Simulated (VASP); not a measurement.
A run of VASP 6.6.1 is set up as follows.

The input INCAR:

```
  ALGO = Normal
  EDIFF = 1E-6
  ENCUT = 520
  GGA = PS
  ISIF = 2
  ISMEAR = 0
  LASPH = True
  LCHARG = True
  LELF = True
  LREAL = False
  LVHAR = True
  LWAVE = False
  NBANDS = 13
  NELM = 60
  PREC = Accurate
  SIGMA = 0.15
```

Contents of KPOINTS:

```
k-points
0
Gamma
  20 20 18
```

POSCAR

```
Ge
1.0
    1.3971490000     -2.6005160000     -0.0325064500
    1.3971490000      2.6005160000      0.0325064500
    0.0000000000      0.0337278875      2.6982310000
Ge
1
Direct
    0.5000000000      0.5000000000      0.0000000000
```

Potentials or basis: VASP PAW PBE potentials, release 64 (Ge_d).

Launch:

```sh
$ cat potpaw_PBE.64/Ge_d/POTCAR > POTCAR
$ mpirun -np 1 vasp_std > vasp.out
```

Question: Predict the band gap on the k mesh.

Answer: Zero (bands 7 and 8 overlap by 9.64 eV).

Question: Estimate the pressure.

Answer: -4.2 GPa.

Stress tensor (GPa, compression positive):
```
-3.40  0.00  0.00
 0.00 -4.94 -0.74
 0.00 -0.74 -4.23
```

Caveat: the cell differs from its parent crystal (strain +0.0250 x Voigt [0, 0, 0, 1, 0, 0]); the cell stands under tension; the PAW data sets were made with another functional, which shifts forces and pressure a little.

Timing: the PBEsol single point behind this took 1.8 min of wall time on one MPI rank of Intel Xeon 6975P-C (Granite Rapids). The host was shared with other jobs, which can slow a run.
